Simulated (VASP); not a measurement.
# ZnS (F-43m) in VASP: notebook

Runs on ZnS. Level: PBE+D3(BJ). Tasks: single point, relaxation of cell and atoms.

Everything below comes from runs of VASP 6.6.1. Logs are shortened: lines on timing, memory, paths and dates and some standing lists are left out, and cuts for length are marked.

### 1 The cell of the first run

Symmetry: F-43m, No. 216, cubic system. Conventional cell: a = 5.376 Å, b = 5.376 Å, c = 5.376 Å, α = 90.00°, β = 90.00°, γ = 90.00°. Within 3.1 Å of Zn (site symmetry -43m) lie 4 S at 2.33 Å. S (site symmetry -43m) has 4 Zn at 2.33 Å within 3.1 Å.

### 2 Single point, PBE+D3(BJ)

Contents of INCAR:

```
PREC     = Accurate       # precision mode
ENCUT    = 500            # plane-wave cutoff, eV
EDIFF    = 1E-6           # SCF threshold, eV
ISMEAR   = 0              # smearing method
SIGMA    = 0.02           # smearing width, eV
LREAL    = False          # projectors in reciprocal space
LASPH    = True           # aspherical terms in the spheres
NELM     = 120            # most SCF steps
ALGO     = Normal         # electronic algorithm
ISIF     = 2              # what is computed and relaxed
LWAVE    = False          # write WAVECAR
LCHARG   = False          # write CHGCAR
GGA      = PE             # functional
IVDW     = 12             # dispersion correction
NBANDS   = 16             # bands
GGA_COMPAT= False
```

Contents of KPOINTS:

```
Automatic mesh
0
Gamma
  10 10 10
```

Contents of POSCAR:

```
ZnS
1.0
    0.0000000000      2.6878067879      2.6878067879
    2.6878067879      0.0000000000      2.6878067879
    2.6878067879      2.6878067879      0.0000000000
Zn S
1 1
Direct
    0.0000000000      0.0000000000      0.0000000000
    0.2500000000      0.2500000000      0.2500000000
```

Potentials or basis: VASP PAW PBE potentials, release 64 (Zn, S).

On the command line:

```bash
cat potpaw_PBE.64/Zn/POTCAR potpaw_PBE.64/S/POTCAR > POTCAR
mpirun -np 1 vasp_std > vasp.out
```

OUTCAR:

```text
PREC = Accurate
   ENCUT = 500
   EDIFF = 1E-6
   ISMEAR = 0
   LREAL = False
   LASPH = True
   NELM = 120
   ISIF = 2
   GGA = PE
   IVDW = 12
 IVDW          = 12

 ion  position               nearest neighbor table
   1  0.000  0.000  0.000-   2 2.33   2 2.33   2 2.33   2 2.33
   2  0.250  0.250  0.250-   1 2.33   1 2.33   1 2.33   1 2.33

  LATTYP: Found a face centered cubic cell.
 ALAT       =     5.3756135758

  Lattice vectors:

 A1 = (   0.0000000000,   2.6878067879,   2.6878067879)
 A2 = (   2.6878067879,   0.0000000000,   2.6878067879)
 A3 = (   2.6878067879,   2.6878067879,   0.0000000000)

Analysis of symmetry for initial positions (statically):
=====================================================================
 Subroutine PRICEL returns:
 Original cell was already a primitive cell.

 Routine SETGRP: Setting up the symmetry group for a
 face centered cubic supercell.

 Subroutine GETGRP returns: Found 24 space group operations
 (whereof 24 operations were pure point group operations)
 out of a pool of 48 trial point group operations.

The static configuration has the point symmetry T_d .

Analysis of symmetry for dynamics (positions and initial velocities):
=====================================================================
 Subroutine PRICEL returns:
 Original cell was already a primitive cell.

 Routine SETGRP: Setting up the symmetry group for a
 face centered cubic supercell.

 Subroutine GETGRP returns: Found 24 space group operations
 (whereof 24 operations were pure point group operations)
 out of a pool of 48 trial point group operations.

The dynamic configuration has the point symmetry T_d .

 Subroutine INISYM returns: Found 24 space group operations
 (whereof 24 operations are pure point group operations),
 and found     1 'primitive' translations

----------------------------------------------------------------------------------------

                                     Primitive cell

  volume of cell :      38.8351

  direct lattice vectors                    reciprocal lattice vectors
     0.000000000  2.687806788  2.687806788    -0.186025276  0.186025276  0.186025276
     2.687806788  0.000000000  2.687806788     0.186025276 -0.186025276  0.186025276
     2.687806788  2.687806788  0.000000000     0.186025276  0.186025276 -0.186025276

  length of vectors
     3.801132812  3.801132812  3.801132812     0.322205230  0.322205230  0.322205230

  position of ions in fractional coordinates (direct lattice)
     0.000000000  0.000000000  0.000000000
     0.250000000  0.250000000  0.250000000

  ion indices of the primitive-cell ions
   primitive index   ion index
                 1           1
                 2           2

----------------------------------------------------------------------------------------

 KPOINTS: Automatic mesh

Automatic generation of k-mesh.
 Grid dimensions read from file:
 generate k-points for:   10   10   10

 Generating k-lattice:

  Cartesian coordinates                     Fractional coordinates (reciprocal lattice)
    -0.018602528  0.018602528  0.018602528     0.100000000  0.000000000  0.000000000
     0.018602528 -0.018602528  0.018602528     0.000000000  0.100000000  0.000000000
     0.018602528  0.018602528 -0.018602528     0.000000000  0.000000000  0.100000000

  Length of vectors
     0.032220523  0.032220523  0.032220523

  Shift w.r.t. Gamma in fractional coordinates (k-lattice)
     0.000000000  0.000000000  0.000000000

 Subroutine IBZKPT returns following result:
 ===========================================

 Found     47 irreducible k-points:

 Following reciprocal coordinates:
            Coordinates               Weight
  0.000000  0.000000  0.000000      1.000000
  0.100000  0.000000  0.000000      8.000000
  0.200000  0.000000  0.000000      8.000000
  0.300000  0.000000  0.000000      8.000000
  0.400000  0.000000  0.000000      8.000000
  0.500000  0.000000  0.000000      4.000000
[... 16 lines left out ...]
  0.300000  0.300000  0.000000      6.000000
  0.400000  0.300000  0.000000     24.000000
 [... further k-points ...]
   k-points           NKPTS =     47   k-points in BZ     NKDIM =     47   number of bands    NBANDS=     16
   number of dos      NEDOS =    301   number of ions     NIONS =      2
   total plane-waves  NPLWV =  21952
   dimension x,y,z NGX =    28 NGY =   28 NGZ =   28
   dimension x,y,z NGXF=    56 NGYF=   56 NGZF=   56
   ions per type =               1   1
   NGX,Y,Z   is equivalent  to a cutoff of  12.25, 12.25, 12.25 a.u.
   NGXF,Y,Z  is equivalent  to a cutoff of  24.49, 24.49, 24.49 a.u.
 SYSTEM =  unknown system
   PREC   = accura    normal or accurate (medium, high low for compatibility)
   ISTART =      0    job   : 0-new  1-cont  2-samecut
   ICHARG =      2    charge: 1-file 2-atom 10-const
   ISPIN  =      1    spin polarized calculation?
   LNONCOLLINEAR =      F non collinear calculations
   LSORBIT =      F    spin-orbit coupling
   LASPH  =      T    aspherical Exc in radial PAW
   ENCUT  =  500.0 eV  36.75 Ry    6.06 a.u.   6.93  6.93  6.93*2*pi/ulx,y,z
   NELM   =    120;   NELMIN=  2; NELMDL= -5     # of ELM steps
   EDIFF  = 0.1E-05   stopping-criterion for ELM
   LREAL  =      F    real-space projection
[... 7 lines left out ...]
   TEBEG  =    0.0;   TEEND  =   0.0 temperature during run
   PSTRESS=    0.0 pullay stress
   NELECT =      18.0000    total number of electrons
   NUPDOWN=      -1.0000    fix difference up-down
   EMIN   =  10.00;   EMAX   =-10.00  energy-range for DOS
   EFERMI =   0.00;   METHOD = LEGACY
   ISMEAR =     0;   SIGMA  =   0.02  broadening in eV -4-tet -1-fermi 0-gaus
   EFERMI_NEDOS =   21; number of points for ismear=-14 and -15
   IALGO  =     38    algorithm
   IMIX   =      4    mixing-type and parameters
     AMIX     =   0.40;   BMIX     =  1.00
     AMIX_MAG =   1.60;   BMIX_MAG =  1.00
  volume/ion in A,a.u.               =      19.42       131.04
  Fermi-wavevector in a.u.,A,eV,Ry     =   1.266945  2.394178 21.839372  1.605149
  Thomas-Fermi vector in A             =   2.400119
   LORBIT       =      0    0 simple, 1 ext, 2 COOP (PROOUT), +10 PAW based schemes
   GGA     = PE    functional components
   LHFCALC =     F    Hartree Fock is set to
   AEXX    =    0.0000 exact exchange contribution
   IVDW    =    12    specifies the selected vdW correction
   LEPSILON=     F    determine dielectric tensor
   LRPA    =     F    only Hartree local field effects (RPA)
 non-spin polarized calculation
 Gauss-broadening in eV      SIGMA  =   0.02
  energy-cutoff  :      500.00
  volume of cell :       38.84
 maximum number of plane-waves:       998
   NGX = 13   NGY = 13   NGZ = 13

 number of electron      18.0000010 magnetization

 Free energy of the ion-electron system (eV)
  ---------------------------------------------------
  ext. energy  EPLUGINS =         0.00000000
  ---------------------------------------------------
  free energy    TOTEN  =        -6.83780724 eV

  energy without entropy =       -6.83780724  energy(sigma->0) =       -6.83780724

 E-fermi :   2.3910     XC(G=0):  -9.7050

 val. band max:        2.2554034578   @ k =   0.0000   0.0000   0.0000
 cond. band min:       4.4392515943   @ k =   0.0000   0.0000   0.0000
 fundamental gap:      2.1838481364
 Fermi energy:         2.3910000893

 k-point     1 :       0.0000    0.0000    0.0000
  band No.  band energies     occupation
      1     -10.9965      2.00000
      2      -4.1478      2.00000
      3      -4.1478      2.00000
      4      -4.1478      2.00000
      5      -3.6306      2.00000
      6      -3.6306      2.00000
[... 8 lines left out ...]
     15      14.0366      0.00000
     16      14.2151      0.00000

 k-point     2 :       0.1000    0.0000    0.0000
  band No.  band energies     occupation
      1     -10.9188      2.00000
      2      -4.1488      2.00000
      3      -4.1335      2.00000
      4      -4.1335      2.00000
      5      -3.6319      2.00000
      6      -3.6319      2.00000
[... 8 lines left out ...]
     15      13.5899      0.00000
     16      14.8041      0.00000

 k-point     3 :       0.2000    0.0000    0.0000
  band No.  band energies     occupation
      1     -10.7043      2.00000
      2      -4.1332      2.00000
      3      -4.0983      2.00000
      4      -4.0983      2.00000
      5      -3.6320      2.00000
      6      -3.6320      2.00000
[... 8 lines left out ...]
     15      13.1685      0.00000
     16      14.8348      0.00000

 k-point     4 :       0.3000    0.0000    0.0000
  band No.  band energies     occupation
      1     -10.4124      2.00000
      2      -4.0606      2.00000
      3      -4.0606      2.00000
      4      -4.0472      2.00000
      5      -3.6234      2.00000
      6      -3.6234      2.00000
[... 8 lines left out ...]
     15      13.5450      0.00000
     16      14.2622      0.00000

 k-point     5 :       0.4000    0.0000    0.0000
  band No.  band energies     occupation
      1     -10.1488      2.00000
      2      -4.0365      2.00000
      3      -4.0365      2.00000
      4      -3.8070      2.00000
      5      -3.6075      2.00000
      6      -3.6075      2.00000
[... 8 lines left out ...]
     15      14.6997      0.00000
     16      14.6997      0.00000

 k-point     6 :       0.5000    0.0000    0.0000
  band No.  band energies     occupation
      1     -10.0401      2.00000
      2      -4.0290      2.00000
      3      -4.0290      2.00000
      4      -3.5990      2.00000
      5      -3.5990      2.00000
      6      -3.4236      2.00000
[... 8 lines left out ...]
     15      15.7044      0.00000
     16      15.7044      0.00000
[... 267 lines left out ...]
 k-point    21 :      -0.3000    0.2000    0.0000
  band No.  band energies     occupation
      1     -10.0654      2.00000
      2      -4.0235      2.00000
      3      -3.9899      2.00000
      4      -3.8493      2.00000
      5      -3.6413      2.00000
      6      -3.5672      2.00000
[... 8 lines left out ...]
     15      15.5507      0.00000
     16      16.7625      0.00000

 k-point    22 :      -0.2000    0.2000    0.0000
  band No.  band energies     occupation
      1     -10.3136      2.00000
      2      -4.0491      2.00000
      3      -4.0352      2.00000
      4      -4.0239      2.00000
      5      -3.6532      2.00000
      6      -3.5914      2.00000
[... 8 lines left out ...]
     15      15.1985      0.00000
     16      16.9418      0.00000

 k-point    23 :       0.3000    0.3000    0.0000
  band No.  band energies     occupation
      1     -10.2165      2.00000
      2      -4.2083      2.00000
      3      -3.9405      2.00000
      4      -3.9405      2.00000
      5      -3.6634      2.00000
      6      -3.5791      2.00000
[... 8 lines left out ...]
     15      15.1097      0.00000
     16      19.0568      0.00000

 k-point    24 :       0.4000    0.3000    0.0000
  band No.  band energies     occupation
      1     -10.0081      2.00000
      2      -4.1746      2.00000
      3      -3.8938      2.00000
      4      -3.8848      2.00000
      5      -3.6071      2.00000
      6      -3.5711      2.00000
[... 8 lines left out ...]
     15      15.6576      0.00000
     16      18.2203      0.00000

 [... further k-points ...]

------------------------ aborting loop because EDIFF is reached ----------------------------------------

 Edisp (eV)   -0.62720

 E8    (eV) :    -0.2468

  FORCE on cell =-STRESS in cart. coord.  units (eV):
  Direction    XX          YY          ZZ          XY          YZ          ZX
  --------------------------------------------------------------------------------------
  -------------------------------------------------------------------------------------
  Total       0.04085     0.04085     0.04085     0.00000    -0.00000     0.00000
  in kB       1.68546     1.68546     1.68546     0.00000    -0.00000     0.00000
  external pressure =        1.69 kB  Pullay stress =        0.00 kB

 VOLUME and BASIS-vectors are now :
 -----------------------------------------------------------------------------
  energy-cutoff  :      500.00
  volume of cell :       38.84
      direct lattice vectors                 reciprocal lattice vectors
     0.000000000  2.687806788  2.687806788    -0.186025276  0.186025276  0.186025276
     2.687806788  0.000000000  2.687806788     0.186025276 -0.186025276  0.186025276
     2.687806788  2.687806788  0.000000000     0.186025276  0.186025276 -0.186025276

 POSITION                                       TOTAL-FORCE (eV/Angst)
 -----------------------------------------------------------------------------------
      0.00000      0.00000      0.00000         0.000000      0.000000      0.000000
      1.34390      1.34390      1.34390        -0.000000     -0.000000     -0.000000
 -----------------------------------------------------------------------------------
    total drift:                                0.000001      0.000001      0.000001

  FREE ENERGIE OF THE ION-ELECTRON SYSTEM (eV)
  ---------------------------------------------------
  free  energy   TOTEN  =        -7.4650100034 eV

  energy  without entropy=       -7.4650100034  energy(sigma->0) =       -7.46501000
```

Wall time 19 s (1 thread of Intel Xeon 8481C, shared host); peak memory 0.18 GiB.

Results:

| Property | Result |
| --- | --- |
| Free energy | -7.4650 eV |
| Pressure | 0.2 GPa |
| Band gap on the k mesh | 2.18 eV |
| Dispersion energy per atom | -0.314 eV |

Levels at points of the mesh, in eV from the valence-band top:
| k point | band 7 | band 8 | band 9 | band 10 | band 11 | band 12 |
| --- | --- | --- | --- | --- | --- | --- |
| (0.00, 0.00, 0.00) | 0.00 | 0.00 | 0.00 | 2.18 | 6.39 | 6.39 |
| (0.50, 0.00, 0.00) | -5.40 | -0.89 | -0.89 | 3.34 | 6.92 | 6.92 |
| (0.50, 0.50, 0.00) | -4.62 | -2.28 | -2.28 | 3.37 | 4.07 | 11.09 |

[end of part 1 of 2]
